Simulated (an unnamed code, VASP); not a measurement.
# One calculation of Sc, two programs

INCAR

```
PREC = Accurate
ENCUT = 520
EDIFF = 1E-7
ISMEAR = -1
SIGMA = 0.1
LREAL = F
LASPH = T
NELM = 80
ALGO = Normal
ISIF = 2
LWAVE = F
LCHARG = F
GGA = B5
ALDAX = 1.0
AGGAX = 1.0
AGGAC = 1.0
ALDAC = 0.0
NBANDS = 30
```

File KPOINTS:

```
regular mesh
0
Gamma
  12 12 4
```

The input POSCAR:

```
Sc
1.0
    3.3546597310      0.0000000000      0.0000000000
   -1.6773298655      2.9052205481      0.0000000000
    0.0000000000      0.0000000000     10.6935086490
Sc
4
Direct
    0.0000000000      1.0000000000      1.0000000000
    0.0000000000      1.0000000000      0.5000000000
    0.3333333333      0.6666666667      0.2500000000
    0.6666666667      0.3333333333      0.7500000000
```

Input for the unnamed code:

```yaml
crystal:
  lattice:
    - [3.354659731, 0.0, 0.0]
    - [-1.6773298655, 2.9052205481, 0.0]
    - [0.0, 0.0, 10.693508649]
  atoms:
    - { symbol: Sc, position: [0.0, 1.0, 1.0] }
    - { symbol: Sc, position: [0.0, 1.0, 0.5] }
    - { symbol: Sc, position: [0.3333333333, 0.6666666667, 0.25] }
    - { symbol: Sc, position: [0.6666666667, 0.3333333333, 0.75] }
hamiltonian:
  xc: blyp
  pseudopotentials:
    kind: paw
    paw:
      Sc: "pseudopotentials/Sc.paw"
basis:
  ecutwfc: 420
  fft_grid_basis: typed
kpoints:
  mp_grid: { grid: [12, 12, 4], shift: [0, 0, 0] }
magnetization:
  spin_polarized: false
scf:
  occupations: { method: fermi_dirac, width: 0.1 }
  lower_state_search: "off"
output:
  stress: true
```

Alike in both runs: task single point; functional BLYP; k mesh 12 × 12 × 4; occupations fermi-dirac, width 0.1 eV; no spin polarisation.

|  | VASP | unnamed code |
| --- | --- | --- |
| version | VASP 6.6.1 | unnamed code |
| potentials or method | VASP PAW PBE potentials, release 64 (Sc_sv) | plane waves (420 eV) with PAW, scalar-relativistic |
| plane-wave cutoff (eV) | 520 | 420 |
| valence electrons in the cell | 44 | 44 |

|  | VASP | unnamed code | unnamed code less VASP |
| --- | --- | --- | --- |
| pressure (GPa) | -1.8 | -1.8 | -0.01 |

VASP's potentials were made for PBE, not for BLYP.

Time and hardware:

- unnamed code: 5.9 s of wall time on 2 threads of an Arm Neoverse V1.

Each time is that of a single run on a host shared with other jobs, which can slow it. A time includes anything else that the run computed. The unnamed code was a development build. These times show the scale of the cost.
